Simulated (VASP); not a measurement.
Write the native input for VASP 6.6.1 that does the following.

```
Task                   : relaxation of cell and atoms
Functional             : PBE
Potentials or basis    : VASP PAW PBE potentials, release 64 (Ca_sv, Mg, B)
Cutoff                 : 600 eV
k mesh                 : 6 × 6 × 4
Occupations            : gaussian, width 0.1 eV
Spin                   : no spin polarisation
Dipole correction      : no
Further INCAR settings : ALGO = Normal; EDIFF = 1e-06; IBRION = 2; EDIFFG = -0.04; NSW = 90; ISIF = 3
```

The structure of CaMgB5 lies in POSCAR:

```
CaMgB5
1.0
    3.5050324600      0.0000000000      0.0000000000
    0.0000000000      3.5050324600      0.0000000000
    0.0000000000      0.0000000000      6.2657674100
Ca Mg B
1 1 5
Direct
    0.5000000000      0.5000000000      0.0000000000
    0.0000000000      0.0000000000      0.5000000000
    0.0000000000      0.5000000000      0.2957789900
    0.0000000000      0.5000000000      0.7042210100
    0.5000000000      0.0000000000      0.2957789900
    0.5000000000      0.0000000000      0.7042210100
    0.0000000000      0.0000000000      0.0000000000
```

The cell was generated, and may not be a known phase.

The input as run:

INCAR

```
PREC = Accurate ; ENCUT = 600
EDIFF = 1E-6 ; ISMEAR = 0
SIGMA = 0.1 ; LREAL = False
LASPH = True ; NELM = 80
ALGO = Normal ; ISIF = 3
LWAVE = False ; LCHARG = False
GGA = PE ; IBRION = 2
NSW = 90 ; EDIFFG = -0.04
```

KPOINTS

```
regular mesh
0
Gamma
  6 6 4
```

Potentials or basis: VASP PAW PBE potentials, release 64 (Ca_sv, Mg, B).

Run with:

```sh
$ cat potpaw_PBE.64/Ca_sv/POTCAR potpaw_PBE.64/Mg/POTCAR potpaw_PBE.64/B/POTCAR > POTCAR
$ mpirun -np 1 vasp_std > vasp.out
```

Results of the run:

The relaxed volume is 11.70 Å³/atom. The relaxed cell is a = 3.354 Å, b = 3.354 Å, c = 7.279 Å, α = 90.00°, β = 90.00°, γ = 90.00°. The space group after relaxing (to 0.1 Å) is P4/mmm (No. 123) and the energy gained by relaxing is 170.6 meV/atom. The ionic steps are 16 and the pressure after relaxing is 0.2 GPa. The largest force after relaxing is 0.005 eV/Å.

Caveat: the highest band is partly filled, so the run has too few bands; a cell axis changed by over 15 % at a fixed basis, so the end point is rough.

Run time: 13 min on 1 thread of Intel Xeon 8481C, with other jobs on the host, peak memory 0.23 GiB.
